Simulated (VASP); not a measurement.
Input of a VASP 6.6.1 run:

The input INCAR:

```
SYSTEM = NbTe2
PREC     = Accurate       ! precision mode
ENCUT    = 500            ! plane-wave cutoff, eV
EDIFF    = 1E-6           ! SCF threshold, eV
ISMEAR   = 1              ! smearing method
SIGMA    = 0.1            ! smearing width, eV
LREAL    = .FALSE.        ! projectors in reciprocal space
LASPH    = .TRUE.         ! aspherical terms in the spheres
NELM     = 120            ! most SCF steps
ALGO     = Normal         ! electronic algorithm
ISIF     = 2              ! what is computed and relaxed
LWAVE    = .FALSE.        ! write WAVECAR
LCHARG   = .FALSE.        ! write CHGCAR
NBANDS   = 20             ! bands
GGA_COMPAT= .FALSE.
```

The input KPOINTS:

```
regular mesh
0
G
  6 6 3
  0 0 0
```

POSCAR

```
NbTe2
1.0
    3.7204640000      0.0000000000      0.0000000000
   -1.8602320000      3.2220160000      0.0000000000
    0.0000000000      0.0000000000      7.1482660000
Nb Te
1 2
Direct
    0.0000000000      0.0000000000      0.0000000000
    0.6666666667      0.3333333333      0.7456320000
    0.3333333333      0.6666666667      0.2613627033
```

Potentials or basis: VASP PAW LDA potentials, release 64 (Nb_sv, Te).

Run with:

```bash
$ cat potpaw_LDA.64/Nb_sv/POTCAR potpaw_LDA.64/Te/POTCAR > POTCAR
$ mpirun -np 1 vasp_std > vasp.out
```

**Question.** Estimate the largest force.

**Answer.** 0.699 eV/Å.

**Question.** What does it give for the band gap on the k mesh?

**Answer.** Zero (an odd number of electrons rules out a gap without spin polarisation).

Forces in eV/Å, atoms in the order of the input:
```
Nb   0.000  0.000  0.369
Te   0.000  0.000  0.330
Te   0.000  0.000 -0.699
```

Caveat: the cell stands under tension; spin-orbit coupling is left out, which moves the levels of the heavy elements; an odd number of electrons without spin polarisation forces a metal; a magnetic or distorted state may lie lower.

Time and hardware: the LDA single point behind this (3 atoms in its input) took 45 s on one MPI rank of Intel Xeon 8481C. The host was shared, so the time is rough.
